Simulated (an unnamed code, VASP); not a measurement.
# Pt in VASP and in the unnamed code

Contents of INCAR:

```
ALGO = Fast ; EDIFF = 1E-6
ENCUT = 520 ; ISIF = 2
ISMEAR = 0 ; LASPH = True
LCHARG = False ; LREAL = False
LWAVE = False ; NBANDS = 11
NELM = 100 ; PREC = Accurate
SIGMA = 0.15
```

File KPOINTS:

```
k-points
0
Gamma
  20 20 20
```

Contents of POSCAR:

```
Pt
1.0
   -0.1946767288      1.8299612511      1.8299612511
    1.8299612511     -0.1946767288      1.8299612511
    1.8299612511      1.8299612511     -0.1946767288
Pt
1
Direct
    0.0000000000      0.0000000000      0.0000000000
```

Input for the unnamed code:

```yaml
crystal:
  lattice:
    - [-0.1946767288, 1.8299612511, 1.8299612511]
    - [1.8299612511, -0.1946767288, 1.8299612511]
    - [1.8299612511, 1.8299612511, -0.1946767288]
  atoms:
    - { symbol: Pt, position: [0.0, 0.0, 0.0] }
basis:
  ecutwfc: 420
kpoints:
  mp_grid: { grid: [20, 20, 20] }
hamiltonian:
  xc: lda
  pseudopotentials: { kind: paw, paw: { folder: soft_1 } }
scf:
  occupations: { method: gaussian, width: 0.15 }
output:
  forces: true
  stress: true
  eigenvalues: true
```

Change from the starting cell: equal engineering shear yz, xz and xy -0.1000, equal normal strain along x, y and z -0.0100.

Alike in both runs: task single point; functional LDA; k mesh 20 × 20 × 20; occupations gaussian, width 0.15 eV; no spin polarisation.

|  | VASP | unnamed code |
| --- | --- | --- |
| version | VASP 6.6.1 | unnamed code |
| potentials or method | VASP PAW LDA potentials, release 64 (Pt), cutoff 520 eV | scalar-relativistic, plane waves, PAW |
| valence electrons in the cell | 10 | 18 |

|  | VASP | unnamed code | unnamed code less VASP |
| --- | --- | --- | --- |
| gap on the k mesh at the Fermi level (eV) | none | none | - |
| pressure (GPa) | 22.2 | 21.1 | -1.02 |
| traceless stress, the component that is largest in VASP (GPa) | 11.71 | 11.57 | -0.135 |

LDA's correlation is that of Perdew and Zunger in VASP and of Perdew and Wang (1992) in the unnamed code. A gap of «none» marks a metal or a gap that the smearing closes. VASP's potentials hold 10 valence electrons a cell and the unnamed code's 18, so a difference there can come from the potentials and not from the codes.

Neither program's run includes spin-orbit coupling.

Time and hardware:

|  | VASP | unnamed code |
| --- | --- | --- |
| wall time | not given | 3.8 s |
| run on | 1 core | 1 thread |
| processor | Intel Xeon Platinum 8488C (Sapphire Rapids) | Intel Xeon 6975P-C (Granite Rapids) |
| launch command | `mpirun -np 1 vasp_std > vasp.out` | `dft run input.yaml --threads 1 --pin off --max-ram 2048MiB --backend cpu --events-out ev --progress --plain --runs-dir out` |

Each run was timed once on a shared host, so it is rough. A run may also have computed things that aren't shown. The unnamed code was a development build. These times show the scale of the cost.
